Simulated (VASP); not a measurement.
# Pb15Au8 (a cell with a defect) in VASP: single point with PBE

Aim: the single point of Pb15Au8 (a cell with a defect) with PBE.

All numbers are computed with VASP 6.6.1; they aren't measurements. Logs are shortened: lines on timing, memory, paths and dates and some standing lists are left out, and cuts for length are marked.

**1. The cell of the first run**

The cell holds a defect, 23 atoms: a = 11.771 Å, b = 11.771 Å, c = 5.885 Å, α = 103.27°, β = 103.27°, γ = 122.74°.

**2. Single point, PBE**

Input file INCAR:

```
PREC = Accurate
ENCUT = 400
EDIFF = 1E-6
ISMEAR = -1
SIGMA = 0.05
LREAL = F
LASPH = T
NELM = 120
ALGO = Normal
ISIF = 2
LWAVE = F
LCHARG = F
GGA = PE
NBANDS = 166
GGA_COMPAT = F
```

Input file KPOINTS:

```
Automatic mesh
0
Gamma
  2 2 3
```

Input file POSCAR:

```
Pb15Au8
1.0
   -7.3052554600      7.3052554600      5.6403367600
    7.3052554600     -7.3052554600      5.6403367600
    3.6526277300      3.6526277300     -2.8201683800
Au Pb
8 15
Direct
    0.1301929157      0.1274125886      0.0237311345
    0.3770830001      0.3783773422      0.0074799574
    0.1289599819      0.6189364817     -0.0033484113
    0.3644094077      0.8798063053     -0.0109033832
    0.6074021255      0.1257684551     -0.0512781520
    0.8587053110      0.3569696742     -0.0601714755
    0.6243994890      0.6211439560     -0.0106155083
    0.8765997152      0.8751901820      0.0286464999
    0.3217031590      0.0782044875      0.8037235703
    0.0840826739      0.1790149461      0.5211717812
    0.1695675861      0.4180991413      0.1825317413
    0.4322820726      0.3153490640      0.4981469875
    0.3493753511      0.5951101526      0.8321802069
    0.0696511715      0.6721648035      0.4839384494
    0.1697717619      0.9163734420      0.1793544397
    0.4111798585      0.8188014696      0.4976592564
    0.8276560549      0.0713985180      0.8708028124
    0.6642983901     -0.0048693107      0.2907035916
    0.6689173822      0.4154252202      0.1801223800
    0.9385700306      0.3484272870      0.4882042825
    0.8299601250      0.5741601725      0.8117941984
    0.5792744259      0.6698677670      0.5000614996
    0.9161854730      0.8312923432      0.5115068214
```

Potentials or basis: VASP PAW PBE potentials, release 64 (Au, Pb_d).

Command:

```console
cat potpaw_PBE.64/Au/POTCAR potpaw_PBE.64/Pb_d/POTCAR > POTCAR
mpirun -np 1 vasp_std > vasp.out
```

OUTCAR:

```text
PREC = Accurate
   ENCUT = 400
   EDIFF = 1E-6
   ISMEAR = -1
   LREAL = F
   LASPH = T
   NELM = 120
   ISIF = 2
   GGA = PE

 ion  position               nearest neighbor table
   1  0.130  0.127  0.024-   2 2.86   8 2.87  15 3.05  11 3.07  12 3.07   9 3.08  10 3.08  17 3.11
                            23 3.13  10 3.14
   2  0.377  0.378  0.007-   7 2.82   1 2.86  10 3.04  22 3.05  11 3.07   9 3.09  19 3.10  13 3.10
                            12 3.16  12 3.22
   3  0.129  0.619  0.997-   4 2.83   6 2.86  20 2.99  16 3.02  11 3.03  13 3.09  14 3.11  21 3.13
                            15 3.14  14 3.22
   4  0.364  0.880  0.989-   3 2.83  18 2.88   5 2.88  15 2.95   9 3.01  16 3.06  14 3.10  13 3.16
                            16 3.23
   5  0.607  0.126  0.949-   6 2.75   4 2.88  19 2.96   9 2.96  18 2.96  16 3.03  17 3.09  20 3.40
[... 23 lines left out ...]
  17  0.828  0.071  0.871-   8 2.95   5 3.09   6 3.09   1 3.11  18 3.14  11 3.41  18 3.46  22 3.61
                            20 3.65  10 3.70  16 3.74  10 3.86  23 3.87
  18  0.664  0.995  0.291-   4 2.88   5 2.96  17 3.14  20 3.26  16 3.29  17 3.46  13 3.73  10 3.87
                            22 3.97
  19  0.669  0.415  0.180-   5 2.96   2 3.10   7 3.12   6 3.18  21 3.26   9 3.41  21 3.42  12 3.54
                            14 3.58  23 3.72  12 3.79  20 3.83  22 3.92
  20  0.939  0.348  0.488-   3 2.99   6 3.01   6 3.19  18 3.26  14 3.26  10 3.27   5 3.40  11 3.44
                            17 3.65  13 3.68  19 3.83  21 3.85  11 3.96
  21  0.830  0.574  0.812-   6 2.99   7 3.10   3 3.13   8 3.16  19 3.26  15 3.39  19 3.42  12 3.55
                            14 3.61  23 3.64  14 3.77  20 3.85  22 3.92  23 4.02
  22  0.579  0.670  0.500-   2 3.05   7 3.05   7 3.15   8 3.19  16 3.28  23 3.32  13 3.54  12 3.55
                            17 3.61  11 3.66  13 3.81  19 3.92  21 3.92  18 3.97
  23  0.916  0.831  0.512-   8 2.98   1 3.13   7 3.14   8 3.15  14 3.23  22 3.32  10 3.43   9 3.62
                            21 3.64  19 3.72  15 3.75  15 3.86  17 3.87  21 4.02

  LATTYP: Found a base centered monoclinic cell.
 ALAT       =    11.2806735200
 B/A-ratio  =     1.8316621485
 C/A-ratio  =     0.5217150938
 COS(beta)  =    -0.4791887430

  Lattice vectors:

 A1 = (  -7.3052554600,   7.3052554600,   5.6403367600)
 A2 = (   7.3052554600,  -7.3052554600,   5.6403367600)
 A3 = (   3.6526277300,   3.6526277300,  -2.8201683800)

Analysis of symmetry for initial positions (statically):
=====================================================================
 Subroutine PRICEL returns:
 Original cell was already a primitive cell.

 Routine SETGRP: Setting up the symmetry group for a
 base centered monoclinic supercell.

 Subroutine GETGRP returns: Found  1 space group operations
 (whereof  1 operations were pure point group operations)
 out of a pool of  4 trial point group operations.

The static configuration has the point symmetry C_1 .

Analysis of symmetry for dynamics (positions and initial velocities):
=====================================================================
 Subroutine PRICEL returns:
 Original cell was already a primitive cell.

 Routine SETGRP: Setting up the symmetry group for a
 base centered monoclinic supercell.

 Subroutine GETGRP returns: Found  1 space group operations
 (whereof  1 operations were pure point group operations)
 out of a pool of  4 trial point group operations.

The dynamic configuration has the point symmetry C_1 .

 Subroutine INISYM returns: Found  1 space group operations
 (whereof  1 operations are pure point group operations),
 and found     1 'primitive' translations

----------------------------------------------------------------------------------------

                                     Primitive cell

  volume of cell :     602.0130

  direct lattice vectors                    reciprocal lattice vectors
    -7.305255460  7.305255460  5.640336760     0.000000000  0.068443876  0.088647189
     7.305255460 -7.305255460  5.640336760     0.068443876  0.000000000  0.088647189
     3.652627730  3.652627730 -2.820168380     0.136887752  0.136887752  0.000000000

  length of vectors
    11.770595288 11.770595288  5.885297644     0.111995037  0.111995037  0.193588516

  position of ions in fractional coordinates (direct lattice)
     0.130192916  0.127412589  0.023731134
     0.377083000  0.378377342  0.007479957
     0.128959982  0.618936482  0.996651589
     0.364409408  0.879806305  0.989096617
     0.607402126  0.125768455  0.948721848
     0.858705311  0.356969674  0.939828525
[... 15 lines left out ...]
     0.579274426  0.669867767  0.500061500
     0.916185473  0.831292343  0.511506821

  ion indices of the primitive-cell ions
   primitive index   ion index
                 1           1
                 2           2
                 3           3
                 4           4
                 5           5
                 6           6
[... 15 lines left out ...]
                22          22
                23          23

----------------------------------------------------------------------------------------

 KPOINTS: Automatic mesh

Automatic generation of k-mesh.
 Grid dimensions read from file:
 generate k-points for:    2    2    3

 Generating k-lattice:

  Cartesian coordinates                     Fractional coordinates (reciprocal lattice)
     0.000000000  0.034221938  0.044323595     0.500000000  0.000000000  0.000000000
     0.034221938  0.000000000  0.044323595     0.000000000  0.500000000  0.000000000
     0.045629251  0.045629251  0.000000000     0.000000000  0.000000000  0.333333333

  Length of vectors
     0.055997519  0.055997519  0.064529505

  Shift w.r.t. Gamma in fractional coordinates (k-lattice)
     0.000000000  0.000000000  0.000000000

 Subroutine IBZKPT returns following result:
 ===========================================

 Found      8 irreducible k-points:

 Following reciprocal coordinates:
            Coordinates               Weight
  0.000000  0.000000  0.000000      1.000000
  0.500000 -0.000000  0.000000      1.000000
 -0.000000  0.500000  0.000000      1.000000
  0.500000  0.500000  0.000000      1.000000
  0.000000  0.000000  0.333333      2.000000
  0.500000 -0.000000  0.333333      2.000000
 -0.000000  0.500000 -0.333333      2.000000
  0.500000  0.500000  0.333333      2.000000
   k-points           NKPTS =      8   k-points in BZ     NKDIM =      8   number of bands    NBANDS=    166
   number of dos      NEDOS =    301   number of ions     NIONS =     23
   total plane-waves  NPLWV = 256000
   dimension x,y,z NGX =    80 NGY =   80 NGZ =   40
   dimension x,y,z NGXF=   160 NGYF=  160 NGZF=   80
   ions per type =               8  15
   NGX,Y,Z   is equivalent  to a cutoff of  11.30, 11.30, 11.30 a.u.
   NGXF,Y,Z  is equivalent  to a cutoff of  22.60, 22.60, 22.60 a.u.
 SYSTEM =  unknown system
   PREC   = accura    normal or accurate (medium, high low for compatibility)
   ISTART =      0    job   : 0-new  1-cont  2-samecut
   ICHARG =      2    charge: 1-file 2-atom 10-const
   ISPIN  =      1    spin polarized calculation?
   LNONCOLLINEAR =      F non collinear calculations
   LSORBIT =      F    spin-orbit coupling
   LASPH  =      T    aspherical Exc in radial PAW
   ENCUT  =  400.0 eV  29.40 Ry    5.42 a.u.  19.19 19.19  9.60*2*pi/ulx,y,z
   NELM   =    120;   NELMIN=  2; NELMDL= -5     # of ELM steps
   EDIFF  = 0.1E-05   stopping-criterion for ELM
   LREAL  =      F    real-space projection
   EDIFFG = 0.1E-04   stopping-criterion for IOM
   NSW    =      0    number of steps for IOM
   IBRION =     -1    ionic relax: 0-MD 1-quasi-New 2-CG
   NFREE  =      0    steps in history (QN), initial steepest desc. (CG)
   ISIF   =      2    stress and relaxation
   ISYM   =      2    0-nonsym 1-usesym 2-fastsym
   POTIM  = 0.5000    time-step for ionic-motion
   TEBEG  =    0.0;   TEEND  =   0.0 temperature during run
   PSTRESS=    0.0 pullay stress
   NELECT =     298.0000    total number of electrons
   NUPDOWN=      -1.0000    fix difference up-down
   EMIN   =  10.00;   EMAX   =-10.00  energy-range for DOS
   EFERMI =   0.00;   METHOD = LEGACY
   ISMEAR =    -1;   SIGMA  =   0.05  broadening in eV -4-tet -1-fermi 0-gaus
   EFERMI_NEDOS =   21; number of points for ismear=-14 and -15
   IALGO  =     38    algorithm
   IMIX   =      4    mixing-type and parameters
     AMIX     =   0.40;   BMIX     =  1.00
     AMIX_MAG =   1.60;   BMIX_MAG =  1.00
  volume/ion in A,a.u.               =      26.17       176.63
  Fermi-wavevector in a.u.,A,eV,Ry     =   1.295025  2.447243 22.818207  1.677091
  Thomas-Fermi vector in A             =   2.426571
   LORBIT       =      0    0 simple, 1 ext, 2 COOP (PROOUT), +10 PAW based schemes
   GGA     = PE    functional components
   LHFCALC =     F    Hartree Fock is set to
   AEXX    =    0.0000 exact exchange contribution
   IVDW    =     0    specifies the selected vdW correction
   LEPSILON=     F    determine dielectric tensor
   LRPA    =     F    only Hartree local field effects (RPA)
 non-spin polarized calculation
  energy-cutoff  :      400.00
  volume of cell :      602.01
 maximum number of plane-waves:     10962
 NGX is ok and might be reduce to    80
   NGX = 39   NGY = 39   NGZ = 19

 number of electron     298.0000002 magnetization

 Free energy of the ion-electron system (eV)
  ---------------------------------------------------
  ext. energy  EPLUGINS =         0.00000000
  ---------------------------------------------------
  free energy    TOTEN  =       -79.69410825 eV

  energy without entropy =      -79.60757693  energy(sigma->0) =      -79.65084259

 E-fermi :   7.4913     XC(G=0): -10.6229

 val. band max:        7.4825955590   @ k =   0.5000   0.5000   0.0000
 cond. band min:       7.5184150578   @ k =   0.0000   0.0000   0.3333
 fundamental gap:      0.0358194988
 Fermi energy:         7.4912699197

 k-point     1 :       0.0000    0.0000    0.0000
  band No.  band energies     occupation
      1      -9.6372      2.00000
      2      -9.6123      2.00000
      3      -9.5935      2.00000
      4      -9.5838      2.00000
      5      -9.5746      2.00000
      6      -9.5523      2.00000
[... 1301 lines left out ...]
    160       9.5949      0.00000
    161       9.8862      0.00000
 [bands above 161 left out]

------------------------ aborting loop because EDIFF is reached ----------------------------------------

  FORCE on cell =-STRESS in cart. coord.  units (eV):
  Direction    XX          YY          ZZ          XY          YZ          ZX
  --------------------------------------------------------------------------------------
  -------------------------------------------------------------------------------------
  Total       12.3539017     14.5657975     14.4048638      1.2105272     -1.5244666     -1.4456154
  in kB       32.8782640     38.7649300     38.3366264      3.2216570     -4.0571649     -3.8473130
  external PRESSURE =      36.6599401 kB  Pullay stress =       0.0000000 kB

 VOLUME and BASIS-vectors are now :
 -----------------------------------------------------------------------------
  energy-cutoff  :      400.00
  volume of cell :      602.01
      direct lattice vectors                 reciprocal lattice vectors
    -7.305255460  7.305255460  5.640336760     0.000000000  0.068443876  0.088647189
     7.305255460 -7.305255460  5.640336760     0.068443876  0.000000000  0.088647189
     3.652627730  3.652627730 -2.820168380     0.136887752  0.136887752  0.000000000

 POSITION                                       TOTAL-FORCE (eV/Angst)
 -----------------------------------------------------------------------------------
      0.06637      0.10699      1.38606         0.008992      0.005599     -0.000026
      0.03678      0.01787      4.23996         0.030249      0.002947      0.004325
      7.21980      0.06099      1.40766         0.000397      0.001555     -0.001845
      7.37791     -0.15230      4.22838         0.071732      0.007469     -0.001555
     -0.05313      6.98378      1.45977         0.059696      0.030836     -0.007376
     -0.23246      7.09815      4.20634         0.004456     -0.033173     -0.012386
[... 15 lines left out ...]
      2.48835      1.16473      5.63532         0.016676     -0.012112      0.003319
      1.24818      2.48851      8.41383         0.004805      0.002856      0.000541
 -----------------------------------------------------------------------------------
    total drift:                                0.000515     -0.000972     -0.000115

  FREE ENERGIE OF THE ION-ELECTRON SYSTEM (eV)
  ---------------------------------------------------
  free  energy   TOTEN  =       -79.6941082517 eV

  energy  without entropy=      -79.6075769260  energy(sigma->0) =      -79.65084259
```

Wall time 34 min (1 thread of Intel Xeon 8259CL, shared host); peak memory 0.77 GiB.

What came out:

- Free energy: -79.6941 eV
- Pressure: 3.7 GPa
- Largest force: 0.586 eV/Å
- Band gap on the k mesh: zero (bands 149 and 150 overlap by 0.43 eV)

Forces on the atoms (eV/Å):
```
Au   0.009  0.006  0.000
Au   0.030  0.003  0.004
Au   0.000  0.002 -0.002
Au   0.072  0.007 -0.002
Au   0.060  0.031 -0.007
Au   0.004 -0.033 -0.012
Au   0.024  0.003  0.006
Au   0.063 -0.044  0.000
Pb  -0.003  0.002  0.008
Pb   0.017  0.017  0.024
Pb   0.030 -0.013 -0.007
Pb   0.013  0.004  0.005
Pb   0.029 -0.013  0.001
Pb  -0.003  0.029 -0.017
Pb   0.032 -0.016 -0.027
Pb   0.052 -0.027  0.046
Pb   0.035 -0.061  0.088
Pb  -0.569  0.135 -0.041
Pb   0.028  0.007 -0.002
Pb   0.026 -0.025 -0.083
Pb   0.031 -0.003  0.012
Pb   0.017 -0.012  0.003
Pb   0.005  0.003  0.001
```

Caveat: the k points lie up to 0.41 Å⁻¹ apart; spin-orbit coupling is left out, which moves the levels of the heavy elements.
